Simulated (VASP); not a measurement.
# Cr2Si6Mo (C222) in VASP: single point with PBE

Aim: the single point of Cr2Si6Mo with PBE.

Everything below comes from runs of VASP 6.6.1. Logs are shortened: lines on timing, memory, paths and dates and some standing lists are left out, and cuts for length are marked.

**1. The cell of the first run**

The structure is orthorhombic, space group C222 (No. 21). Conventional cell: a = 4.505 Å, b = 7.755 Å, c = 6.442 Å, α = 90.00°, β = 90.00°, γ = 90.00°. Within 3.2 Å of Cr (site symmetry 2) lie 10 Si at 2.46 to 2.61 Å and 2 Cr at 3.10 Å and 2 Mo at 3.11 Å. Si (site symmetry 1) has 9 Si at 2.46 to 3.13 Å and 4 Cr at 2.46 to 2.61 Å and 1 Mo at 2.55 Å within 3.2 Å. Si (site symmetry 2) has 2 Cr at 2.52 Å and 9 Si at 2.53 to 3.13 Å and 3 Mo at 2.59 to 2.60 Å within 3.3 Å. Within 3.4 Å of Mo (site symmetry 222) lie 10 Si at 2.55 to 2.60 Å and 4 Cr at 3.11 Å.

**2. Single point, PBE**

The input, INCAR:

```
PREC     = Accurate       # precision mode
ENCUT    = 500            # plane-wave cutoff, eV
EDIFF    = 1E-6           # SCF threshold, eV
ISMEAR   = 0              # smearing method
SIGMA    = 0.01           # smearing width, eV
LREAL    = False          # projectors in reciprocal space
LASPH    = True           # aspherical terms in the spheres
NELM     = 120            # most SCF steps
ALGO     = Normal         # electronic algorithm
ISIF     = 2              # what is computed and relaxed
LWAVE    = False          # write WAVECAR
LCHARG   = False          # write CHGCAR
GGA      = PE             # functional
NBANDS   = 41             # bands
GGA_COMPAT= False
```

The input, KPOINTS:

```
regular mesh
0
Gamma
  10 10 6
```

The input, POSCAR:

```
Cr2Si6Mo
1.0
    2.2523953080     -3.8777341222      0.0000000000
    2.2523953080      3.8777341222      0.0000000000
    0.0000000000      0.0000000000      6.4422357418
Cr Si Mo
2 6 1
Direct
    0.0000000000      0.5000000000      0.3351257537
    0.5000000000      0.0000000000      0.6648742463
    0.8399397332      0.6708158591      0.6611174200
    0.1664540366      0.8335459634      0.0000000000
    0.6708158591      0.8399397332      0.3388825800
    0.1600602668      0.3291841409      0.6611174200
    0.8335459634      0.1664540366      0.0000000000
    0.3291841409      0.1600602668      0.3388825800
    0.5000000000      0.5000000000      0.0000000000
```

Potentials or basis: VASP PAW PBE potentials, release 64 (Cr_pv, Si, Mo_sv).

Run with:

```bash
cat potpaw_PBE.64/Cr_pv/POTCAR potpaw_PBE.64/Si/POTCAR potpaw_PBE.64/Mo_sv/POTCAR > POTCAR
mpirun -np 1 vasp_std > vasp.out
```

OUTCAR:

```text
PREC = Accurate
   ENCUT = 500
   EDIFF = 1E-6
   ISMEAR = 0
   LREAL = False
   LASPH = True
   NELM = 120
   ISIF = 2
   GGA = PE

 ion  position               nearest neighbor table
   1  0.000  0.500  0.335-   3 2.46   6 2.46   4 2.52   7 2.52   8 2.57   5 2.57   8 2.59   5 2.59
                             5 2.61   8 2.61   2 3.10   2 3.10   9 3.11   9 3.11
   2  0.500  0.000  0.665-   5 2.46   8 2.46   7 2.52   4 2.52   6 2.57   3 2.57   6 2.59   3 2.59
                             6 2.61   3 2.61   1 3.10   1 3.10   9 3.11   9 3.11
   3  0.840  0.671  0.661-   5 2.46   1 2.46   4 2.53   9 2.55   6 2.56   6 2.57   2 2.57   2 2.59
                             2 2.61   6 2.65   8 3.03   8 3.10   7 3.13   7 3.13
   4  0.166  0.834  0.000-   1 2.52   2 2.52   3 2.53   8 2.53   7 2.58   9 2.59   9 2.60   9 2.60
                             7 2.60   7 2.60   6 3.13   5 3.13   5 3.13   6 3.13
   5  0.671  0.840  0.339-   3 2.46   2 2.46   7 2.53   9 2.55   8 2.56   8 2.57   1 2.57   1 2.59
                             1 2.61   8 2.65   6 3.03   6 3.10   4 3.13   4 3.13
   6  0.160  0.329  0.661-   8 2.46   1 2.46   7 2.53   9 2.55   3 2.56   3 2.57   2 2.57   2 2.59
                             2 2.61   3 2.65   5 3.03   5 3.10   4 3.13   4 3.13
   7  0.834  0.166  0.000-   1 2.52   2 2.52   5 2.53   6 2.53   4 2.58   9 2.59   9 2.60   9 2.60
                             4 2.60   4 2.60   8 3.13   3 3.13   3 3.13   8 3.13
   8  0.329  0.160  0.339-   6 2.46   2 2.46   4 2.53   9 2.55   5 2.56   5 2.57   1 2.57   1 2.59
                             1 2.61   5 2.65   3 3.03   3 3.10   7 3.13   7 3.13
   9  0.500  0.500  0.000-   3 2.55   5 2.55   6 2.55   8 2.55   7 2.59   4 2.59   4 2.60   7 2.60
                             4 2.60   7 2.60   2 3.11   1 3.11   1 3.11   2 3.11

  LATTYP: Found a base centered orthorhombic cell.
 ALAT       =     4.5047906160
 B/A-ratio  =     1.7216045995
 C/A-ratio  =     1.4300855003

  Lattice vectors:

 A1 = (   2.2523953080,  -3.8777341222,   0.0000000000)
 A2 = (   2.2523953080,   3.8777341222,   0.0000000000)
 A3 = (   0.0000000000,   0.0000000000,   6.4422357418)

Analysis of symmetry for initial positions (statically):
=====================================================================
 Subroutine PRICEL returns:
 Original cell was already a primitive cell.

 Routine SETGRP: Setting up the symmetry group for a
 base centered orthorhombic supercell.

 Subroutine GETGRP returns: Found  4 space group operations
 (whereof  4 operations were pure point group operations)
 out of a pool of  8 trial point group operations.

The static configuration has the point symmetry D_2 .

Analysis of symmetry for dynamics (positions and initial velocities):
[... 132 lines left out ...]
   ISYM   =      2    0-nonsym 1-usesym 2-fastsym
   POTIM  = 0.5000    time-step for ionic-motion
   TEBEG  =    0.0;   TEEND  =   0.0 temperature during run
   PSTRESS=    0.0 pullay stress
   NELECT =      62.0000    total number of electrons
   NUPDOWN=      -1.0000    fix difference up-down
   EMIN   =  10.00;   EMAX   =-10.00  energy-range for DOS
   EFERMI =   0.00;   METHOD = LEGACY
   ISMEAR =     0;   SIGMA  =   0.01  broadening in eV -4-tet -1-fermi 0-gaus
   EFERMI_NEDOS =   21; number of points for ismear=-14 and -15
   IALGO  =     38    algorithm
   IMIX   =      4    mixing-type and parameters
     AMIX     =   0.40;   BMIX     =  1.00
     AMIX_MAG =   1.60;   BMIX_MAG =  1.00
  volume/ion in A,a.u.               =      12.50        84.38
  Fermi-wavevector in a.u.,A,eV,Ry     =   1.342071  2.536147 24.506213  1.801156
  Thomas-Fermi vector in A             =   2.470255
   LORBIT       =      0    0 simple, 1 ext, 2 COOP (PROOUT), +10 PAW based schemes
   GGA     = PE    functional components
   LHFCALC =     F    Hartree Fock is set to
   AEXX    =    0.0000 exact exchange contribution
   IVDW    =     0    specifies the selected vdW correction
   LEPSILON=     F    determine dielectric tensor
   LRPA    =     F    only Hartree local field effects (RPA)
 non-spin polarized calculation
 Gauss-broadening in eV      SIGMA  =   0.01
  energy-cutoff  :      500.00
  volume of cell :      112.54
 maximum number of plane-waves:      2892
 NGX is ok and might be reduce to    36

 number of electron      61.9999992 magnetization

 Free energy of the ion-electron system (eV)
  ---------------------------------------------------
  ext. energy  EPLUGINS =         0.00000000
  ---------------------------------------------------
  free energy    TOTEN  =       -65.89851041 eV

  energy without entropy =      -65.89851041  energy(sigma->0) =      -65.89851041

 E-fermi :  12.3900     XC(G=0): -12.4155

 val. band max:       12.2450241632   @ k =   0.5000  -0.0000   0.5000
 cond. band min:      12.4789386686   @ k =   0.5000  -0.0000   0.0000
 fundamental gap:      0.2339145054
 Fermi energy:        12.3900456497

 k-point     1 :       0.0000    0.0000    0.0000
  band No.  band energies     occupation
      1     -48.6351      2.00000
      2     -30.8743      2.00000
      3     -30.8565      2.00000
      4     -30.8249      2.00000
      5     -30.8207      2.00000
      6     -30.7950      2.00000
[... 1045 lines left out ...]
     40      15.1495      0.00000
     41      15.5757      0.00000

 [... further k-points ...]
[... 5 lines left out ...]
  --------------------------------------------------------------------------------------
  -------------------------------------------------------------------------------------
  Total       -0.0381268     -0.0777657     -0.0890638      0.0000000      0.0000000      0.0000000
  in kB       -0.5428142     -1.1071571     -1.2680096      0.0000000      0.0000000      0.0000000
  external PRESSURE =      -0.9726603 kB  Pullay stress =       0.0000000 kB

 VOLUME and BASIS-vectors are now :
 -----------------------------------------------------------------------------
  energy-cutoff  :      500.00
  volume of cell :      112.54
      direct lattice vectors                 reciprocal lattice vectors
     2.252395308 -3.877734122  0.000000000     0.221985900 -0.128941280  0.000000000
     2.252395308  3.877734122  0.000000000     0.221985900  0.128941280  0.000000000
     0.000000000  0.000000000  6.442235742     0.000000000  0.000000000  0.155225614

 POSITION                                       TOTAL-FORCE (eV/Angst)
 -----------------------------------------------------------------------------------
      1.12620      1.93887      2.15896        -0.000000     -0.000000     -0.001117
      1.12620     -1.93887      4.28328        -0.000000     -0.000000      0.001117
      3.40282     -0.65582      4.25907         0.005406     -0.004698     -0.015123
      2.25240      2.58681      0.00000         0.000000     -0.000998      0.000000
      3.40282      0.65582      2.18316         0.005406      0.004698      0.015123
      1.10197      0.65582      4.25907        -0.005406      0.004698     -0.015123
      2.25240     -2.58681      0.00000         0.000000      0.000998     -0.000000
      1.10197     -0.65582      2.18316        -0.005406     -0.004698      0.015123
      2.25240      0.00000      0.00000         0.000000      0.000000      0.000000
 -----------------------------------------------------------------------------------
    total drift:                                0.000000     -0.000000      0.000000

  FREE ENERGIE OF THE ION-ELECTRON SYSTEM (eV)
  ---------------------------------------------------
  free  energy   TOTEN  =       -65.8985104125 eV

  energy  without entropy=      -65.8985104125  energy(sigma->0) =      -65.89851041
```

Run time: 7.5 min. Hardware: 1 thread of Intel Xeon Platinum 8375C at 2.90GHz (Ice Lake), shared host; peak memory 0.56 GiB.

What came out:

```yaml
Free_energy: -65.8985 eV
Pressure: -0.1 GPa
Largest_force: 0.017 eV/Å
Band_gap_on_the_k_mesh: 0.23 eV (least direct gap 0.43 eV)
```

Forces on the atoms (eV/Å):
```
Cr   0.000  0.000 -0.001
Cr   0.000  0.000  0.001
Si   0.005 -0.005 -0.015
Si   0.000 -0.001  0.000
Si   0.005  0.005  0.015
Si  -0.005  0.005 -0.015
Si   0.000  0.001  0.000
Si  -0.005 -0.005  0.015
Mo   0.000  0.000  0.000
```
